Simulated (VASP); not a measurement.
# Si2Ni (w_r1.pb) in VASP: single point with PBE

Aim: the single point of Si2Ni (w_r1.pb) with PBE.

Everything below comes from runs of VASP 6.6.1. Logs are shortened: lines on timing, memory, paths and dates and some standing lists are left out, and cuts for length are marked.

## Step 1: The cell of the first run

The cell holds a slab with vacuum, 6 atoms: a = 4.074 Å, b = 4.074 Å, c = 30.400 Å, α = 90.00°, β = 90.00°, γ = 120.00°.

## Step 2: Single point, PBE

File INCAR:

```
SYSTEM = Si2Ni
PREC = Accurate
ENCUT = 520
EDIFF = 1E-6
ISMEAR = 1
SIGMA = 0.1
LREAL = .False.
LASPH = .True.
NELM = 120
ALGO = Normal
ISIF = 2
LWAVE = .False.
LCHARG = .False.
LDIPOL = .True.
IDIPOL = 3
DIPOL = 0.5 0.5 0.736
GGA = PE
NBANDS = 27
GGA_COMPAT = .False.
NELMDL = -8
```

File KPOINTS:

```
regular mesh
0
Gamma
  9 9 1
  0 0 0
```

File POSCAR:

```
Si2Ni
1.0
    4.0740338996      0.0000000293      0.0000000000
   -2.0370169751      3.5282168383      0.0000000000
    0.0000000000      0.0000000000     30.4002445688
Si Ni
4 2
Direct
    0.0000000000      1.0000000000      0.6677359259
    0.3333333333      0.6666666667      0.7092394176
    0.6666666667      0.3333333333      0.7642096086
    0.0000000000      1.0000000000      0.8055726797
    0.6666666667      0.3333333333      0.6857095195
    0.3333333333      0.6666666667      0.7849648283
```

Potentials or basis: VASP PAW PBE potentials, release 64 (Si, Ni).

On the command line:

```sh
$ cat potpaw_PBE.64/Si/POTCAR potpaw_PBE.64/Ni/POTCAR > POTCAR
$ mpirun -np 1 vasp_std > vasp.out
```

OUTCAR:

```text
SYSTEM = Si2Ni
   PREC = Accurate
   ENCUT = 520
   EDIFF = 1E-6
   ISMEAR = 1
   LREAL = .False.
   LASPH = .True.
   NELM = 120
   ISIF = 2
   GGA = PE
   NELMDL = -8

 ion  position               nearest neighbor table
   1  0.000  0.000  0.668-   5 2.41   5 2.41   5 2.41   2 2.67   2 2.67   2 2.67
   2  0.333  0.667  0.709-   6 2.30   5 2.46   5 2.46   5 2.46   1 2.67   1 2.67   1 2.67   3 2.89
                             3 2.89   3 2.89
   3  0.667  0.333  0.764-   5 2.39   6 2.44   6 2.44   6 2.44   4 2.67   4 2.67   4 2.67   2 2.89
                             2 2.89   2 2.89
   4  0.000  0.000  0.806-   6 2.43   6 2.43   6 2.43   3 2.67   3 2.67   3 2.67
   5  0.667  0.333  0.686-   3 2.39   1 2.41   1 2.41   1 2.41   2 2.46   2 2.46   2 2.46
   6  0.333  0.667  0.785-   2 2.30   4 2.43   4 2.43   4 2.43   3 2.44   3 2.44   3 2.44

  LATTYP: Found a hexagonal cell.
 ALAT       =     4.0740338996
 C/A-ratio  =     7.4619517947

  Lattice vectors:

 A1 = (   4.0740338996,   0.0000000293,   0.0000000000)
 A2 = (  -2.0370169751,   3.5282168383,   0.0000000000)
 A3 = (   0.0000000000,   0.0000000000,  30.4002445688)

Analysis of symmetry for initial positions (statically):
=====================================================================
 Subroutine PRICEL returns:
 Original cell was already a primitive cell.

 Routine SETGRP: Setting up the symmetry group for a
 hexagonal supercell.

 Subroutine GETGRP returns: Found  6 space group operations
 (whereof  6 operations were pure point group operations)
 out of a pool of 24 trial point group operations.

The static configuration has the point symmetry C_3v.

Analysis of symmetry for dynamics (positions and initial velocities):
=====================================================================
 Subroutine PRICEL returns:
 Original cell was already a primitive cell.

 Routine SETGRP: Setting up the symmetry group for a
 hexagonal supercell.

 Subroutine GETGRP returns: Found  6 space group operations
 (whereof  6 operations were pure point group operations)
 out of a pool of 24 trial point group operations.

The dynamic configuration has the point symmetry C_3v.

 Subroutine INISYM returns: Found  6 space group operations
 (whereof  6 operations are pure point group operations),
 and found     1 'primitive' translations

----------------------------------------------------------------------------------------

                                     Primitive cell

  volume of cell :     436.9754

  direct lattice vectors                    reciprocal lattice vectors
     4.074033900  0.000000029  0.000000000     0.245456965  0.141714647  0.000000000
    -2.037016975  3.528216838  0.000000000    -0.000000002  0.283429291  0.000000000
     0.000000000  0.000000000 30.400244569     0.000000000  0.000000000  0.032894472

  length of vectors
     4.074033900  4.074033900 30.400244569     0.283429291  0.283429291  0.032894472

  position of ions in fractional coordinates (direct lattice)
     0.000000000  0.000000000  0.667735926
     0.333333333  0.666666667  0.709239418
     0.666666667  0.333333333  0.764209609
     0.000000000  0.000000000  0.805572680
     0.666666667  0.333333333  0.685709520
     0.333333333  0.666666667  0.784964828

  ion indices of the primitive-cell ions
   primitive index   ion index
                 1           1
                 2           2
                 3           3
                 4           4
                 5           5
                 6           6

----------------------------------------------------------------------------------------

 KPOINTS: regular mesh

Automatic generation of k-mesh.
 Grid dimensions read from file:
 generate k-points for:    9    9    1

 Generating k-lattice:

  Cartesian coordinates                     Fractional coordinates (reciprocal lattice)
     0.027272996  0.015746072  0.000000000     0.111111111  0.000000000  0.000000000
    -0.000000000  0.031492143  0.000000000    -0.000000000  0.111111111  0.000000000
     0.000000000  0.000000000  0.032894472     0.000000000  0.000000000  1.000000000

  Length of vectors
     0.031492143  0.031492143  0.032894472

  Shift w.r.t. Gamma in fractional coordinates (k-lattice)
     0.000000000  0.000000000  0.000000000

 Subroutine IBZKPT returns following result:
 ===========================================

 Found     12 irreducible k-points:

 Following reciprocal coordinates:
            Coordinates               Weight
  0.000000  0.000000  0.000000      1.000000
  0.111111  0.000000  0.000000      6.000000
  0.222222  0.000000  0.000000      6.000000
  0.333333  0.000000  0.000000      6.000000
  0.444444  0.000000  0.000000      6.000000
  0.111111  0.111111  0.000000      6.000000
  0.222222  0.111111  0.000000     12.000000
  0.333333  0.111111  0.000000     12.000000
  0.444444  0.111111  0.000000      6.000000
  0.222222  0.222222  0.000000      6.000000
  0.333333  0.222222  0.000000     12.000000
  0.333333  0.333333  0.000000      2.000000
   k-points           NKPTS =     12   k-points in BZ     NKDIM =     12   number of bands    NBANDS=     27
   number of dos      NEDOS =    301   number of ions     NIONS =      6
   total plane-waves  NPLWV = 216000
   dimension x,y,z NGX =    30 NGY =   30 NGZ =  240
   dimension x,y,z NGXF=    60 NGYF=   60 NGZF=  480
   ions per type =               4   2
   NGX,Y,Z   is equivalent  to a cutoff of  12.24, 12.24, 13.12 a.u.
   NGXF,Y,Z  is equivalent  to a cutoff of  24.48, 24.48, 26.25 a.u.
 SYSTEM =  Si2Ni
   PREC   = accura    normal or accurate (medium, high low for compatibility)
   ISTART =      0    job   : 0-new  1-cont  2-samecut
   ICHARG =      2    charge: 1-file 2-atom 10-const
   ISPIN  =      1    spin polarized calculation?
   LNONCOLLINEAR =      F non collinear calculations
   LSORBIT =      F    spin-orbit coupling
   LASPH  =      T    aspherical Exc in radial PAW
   ENCUT  =  520.0 eV  38.22 Ry    6.18 a.u.   7.58  7.58 56.52*2*pi/ulx,y,z
   NELM   =    120;   NELMIN=  2; NELMDL= -8     # of ELM steps
   EDIFF  = 0.1E-05   stopping-criterion for ELM
   LREAL  =      F    real-space projection
   EDIFFG = 0.1E-04   stopping-criterion for IOM
   NSW    =      0    number of steps for IOM
   IBRION =     -1    ionic relax: 0-MD 1-quasi-New 2-CG
   NFREE  =      0    steps in history (QN), initial steepest desc. (CG)
   ISIF   =      2    stress and relaxation
   ISYM   =      2    0-nonsym 1-usesym 2-fastsym
   POTIM  = 0.5000    time-step for ionic-motion
   TEBEG  =    0.0;   TEEND  =   0.0 temperature during run
   PSTRESS=    0.0 pullay stress
   NELECT =      36.0000    total number of electrons
   NUPDOWN=      -1.0000    fix difference up-down
   EMIN   =  10.00;   EMAX   =-10.00  energy-range for DOS
   EFERMI =   0.00;   METHOD = LEGACY
   ISMEAR =     1;   SIGMA  =   0.10  broadening in eV -4-tet -1-fermi 0-gaus
   EFERMI_NEDOS =   21; number of points for ismear=-14 and -15
   IALGO  =     38    algorithm
   IMIX   =      4    mixing-type and parameters
     AMIX     =   0.40;   BMIX     =  1.00
     AMIX_MAG =   1.60;   BMIX_MAG =  1.00
  volume/ion in A,a.u.               =      72.83       491.48
  Fermi-wavevector in a.u.,A,eV,Ry     =   0.712344  1.346136  6.904066  0.507435
  Thomas-Fermi vector in A             =   1.799695
   LORBIT       =      0    0 simple, 1 ext, 2 COOP (PROOUT), +10 PAW based schemes
   GGA     = PE    functional components
   LHFCALC =     F    Hartree Fock is set to
   AEXX    =    0.0000 exact exchange contribution
   IVDW    =     0    specifies the selected vdW correction
   LEPSILON=     F    determine dielectric tensor
   LRPA    =     F    only Hartree local field effects (RPA)
 non-spin polarized calculation
 Methfessel and Paxton  Order N= 1 SIGMA  =   0.10
  energy-cutoff  :      520.00
  volume of cell :      436.98
 maximum number of plane-waves:     11825
   NGX = 15   NGY = 15   NGZ =113

 dipolmoment           0.000000      0.000000      0.005786 electrons x Angstroem

 number of electron      35.9999979 magnetization

 dipolmoment           0.000000      0.000000     -0.006578 electrons x Angstroem

 Free energy of the ion-electron system (eV)
  ---------------------------------------------------
  ext. energy  EPLUGINS =         0.00000000
  ---------------------------------------------------
  free energy    TOTEN  =       -32.39199278 eV

  energy without entropy =      -32.39129454  energy(sigma->0) =      -32.39176004

 E-fermi :  -2.0022     XC(G=0):  -2.7996

 val. band max:       -2.0156060435   @ k =   0.4444   0.0000   0.0000
 cond. band min:      -1.9890376779   @ k =   0.2222   0.0000   0.0000
 fundamental gap:      0.0265683656
 Fermi energy:        -2.0021519322

 k-point     1 :       0.0000    0.0000    0.0000
  band No.  band energies     occupation
      1     -14.2311      2.00000
      2     -12.4129      2.00000
      3      -8.6048      2.00000
      4      -6.2912      2.00000
      5      -6.2912      2.00000
      6      -6.1173      2.00000
[... 19 lines left out ...]
     26       0.7748      0.00000
     27       2.2833      0.00000

 k-point     2 :       0.1111    0.0000    0.0000
  band No.  band energies     occupation
      1     -14.0898      2.00000
      2     -12.2761      2.00000
      3      -8.5829      2.00000
      4      -6.8636      2.00000
      5      -6.3047      2.00000
      6      -6.2941      2.00000
[... 19 lines left out ...]
     26       1.6292      0.00000
     27       2.3563      0.00000

 k-point     3 :       0.2222    0.0000    0.0000
  band No.  band energies     occupation
      1     -13.6697      2.00000
      2     -11.8750      2.00000
      3      -8.6911      2.00000
      4      -7.7826      2.00000
      5      -6.7080      2.00000
      6      -6.2945      2.00000
[... 19 lines left out ...]
     26       2.3934      0.00000
     27       2.6460      0.00000

 k-point     4 :       0.3333    0.0000    0.0000
  band No.  band energies     occupation
      1     -12.9843      2.00000
      2     -11.2564      2.00000
      3      -9.5447      2.00000
      4      -8.4003      2.00000
      5      -7.0740      2.00000
      6      -6.2571      2.00000
[... 19 lines left out ...]
     26       3.1655      0.00000
     27       3.4412      0.00000

 k-point     5 :       0.4444    0.0000    0.0000
  band No.  band energies     occupation
      1     -12.0723      2.00000
      2     -11.0087      2.00000
      3     -10.2277      2.00000
      4      -9.1097      2.00000
      5      -7.2119      2.00000
      6      -6.2254      2.00000
[... 19 lines left out ...]
     26       3.9197      0.00000
     27       4.1842      0.00000

 k-point     6 :       0.1111    0.1111    0.0000
  band No.  band energies     occupation
      1     -13.8091      2.00000
      2     -12.0069      2.00000
      3      -8.5986      2.00000
      4      -7.5276      2.00000
      5      -6.6902      2.00000
      6      -6.1008      2.00000
[... 19 lines left out ...]
     26       2.0552      0.00000
     27       2.2295      0.00000

 k-point     7 :       0.2222    0.1111    0.0000
  band No.  band energies     occupation
      1     -13.2559      2.00000
      2     -11.4921      2.00000
      3      -8.9841      2.00000
      4      -8.3443      2.00000
      5      -6.8980      2.00000
      6      -6.3973      2.00000
[... 19 lines left out ...]
     26       2.7006      0.00000
     27       2.8327      0.00000

 k-point     8 :       0.3333    0.1111    0.0000
  band No.  band energies     occupation
      1     -12.4522      2.00000
      2     -10.8633      2.00000
      3     -10.0021      2.00000
      4      -8.8845      2.00000
      5      -7.2563      2.00000
      6      -6.5203      2.00000
[... 19 lines left out ...]
     26       3.2766      0.00000
     27       3.8705      0.00000

 k-point     9 :       0.4444    0.1111    0.0000
  band No.  band energies     occupation
      1     -11.5795      2.00000
      2     -11.2876      2.00000
      3     -10.0123      2.00000
      4      -9.3846      2.00000
      5      -7.5121      2.00000
      6      -6.3341      2.00000
[... 19 lines left out ...]
     26       3.7481      0.00000
     27       3.9664      0.00000

 k-point    10 :       0.2222    0.2222    0.0000
  band No.  band energies     occupation
      1     -12.5824      2.00000
      2     -10.9179      2.00000
      3      -9.3865      2.00000
      4      -9.2327      2.00000
      5      -7.0691      2.00000
      6      -6.7251      2.00000
[... 19 lines left out ...]
     26       2.6270      0.00000
     27       3.3082      0.00000

 k-point    11 :       0.3333    0.2222    0.0000
  band No.  band energies     occupation
      1     -11.6909      2.00000
      2     -10.6880      2.00000
      3      -9.9998      2.00000
      4      -9.6289      2.00000
      5      -7.6883      2.00000
      6      -6.6742      2.00000
[... 19 lines left out ...]
     26       3.3877      0.00000
     27       3.6431      0.00000

 k-point    12 :       0.3333    0.3333    0.0000
  band No.  band energies     occupation
      1     -10.8614      2.00000
      2     -10.8577      2.00000
      3     -10.4424      2.00000
      4      -9.7088      2.00000
      5      -7.5183      2.00000
      6      -7.5170      2.00000
[... 19 lines left out ...]
     26       3.6295      0.00000
     27       3.6564      0.00000

------------------------ aborting loop because EDIFF is reached ----------------------------------------

 vacuum level on the upper side and lower side of the slab       (xc-potential included)        -0.047         0.034

  FORCE on cell =-STRESS in cart. coord.  units (eV):
  Direction    XX          YY          ZZ          XY          YZ          ZX
  --------------------------------------------------------------------------------------
  -------------------------------------------------------------------------------------
  Total       -9.6208942     -9.6208942      0.0045995     -0.0000000      0.0000000     -0.0000000
  in kB      -35.2751634    -35.2751634      0.0168641     -0.0000000      0.0000000     -0.0000000
  external PRESSURE =     -23.5111542 kB  Pullay stress =       0.0000000 kB

 VOLUME and BASIS-vectors are now :
 -----------------------------------------------------------------------------
  energy-cutoff  :      520.00
  volume of cell :      436.98
      direct lattice vectors                 reciprocal lattice vectors
     4.074033900  0.000000029  0.000000000     0.245456965  0.141714647  0.000000000
    -2.037016975  3.528216838  0.000000000    -0.000000002  0.283429291  0.000000000
     0.000000000  0.000000000 30.400244569     0.000000000  0.000000000  0.032894472

 POSITION                                       TOTAL-FORCE (eV/Angst)
 -----------------------------------------------------------------------------------
      0.00000      0.00000     20.29934         0.000000     -0.000000     -0.189702
     -0.00000      2.35214     21.56105         0.000000      0.000000     -0.375591
      2.03702      1.17607     23.23216        -0.000000     -0.000000     -0.057717
      0.00000      0.00000     24.48961        -0.000000      0.000000      0.004584
      2.03702      1.17607     20.84574        -0.000000      0.000000      0.519659
     -0.00000      2.35214     23.86312        -0.000000     -0.000000      0.098766
 -----------------------------------------------------------------------------------
    total drift:                               -0.000000      0.000000     -0.000352

  FREE ENERGIE OF THE ION-ELECTRON SYSTEM (eV)
  ---------------------------------------------------
  free  energy   TOTEN  =       -32.3919927843 eV

  energy  without entropy=      -32.3912945396  energy(sigma->0) =      -32.39176004

 vacuum level on the upper side and lower side of the slab         2.670         2.753
```

It took 7.1 min on 1 thread of Intel Xeon Platinum 8259CL at 2.50GHz (Skylake/Cascade Lake), shared host; peak memory 0.55 GiB.

Results:

```yaml
Free_energy: -32.3920 eV
Largest_force: 0.520 eV/Å
Band_gap_on_the_k_mesh: zero (band 18 reaches -1.24 eV, above the bottom of band 19 at -2.37 eV)
```

Forces in eV/Å, atoms in the order of the input:
```
Si   0.000  0.000 -0.190
Si   0.000  0.000 -0.376
Si   0.000  0.000 -0.058
Si   0.000  0.000  0.005
Ni   0.000  0.000  0.520
Ni   0.000  0.000  0.099
```

Spin polarisation is off, so any magnetic state and its effect on volume and gap are missing.
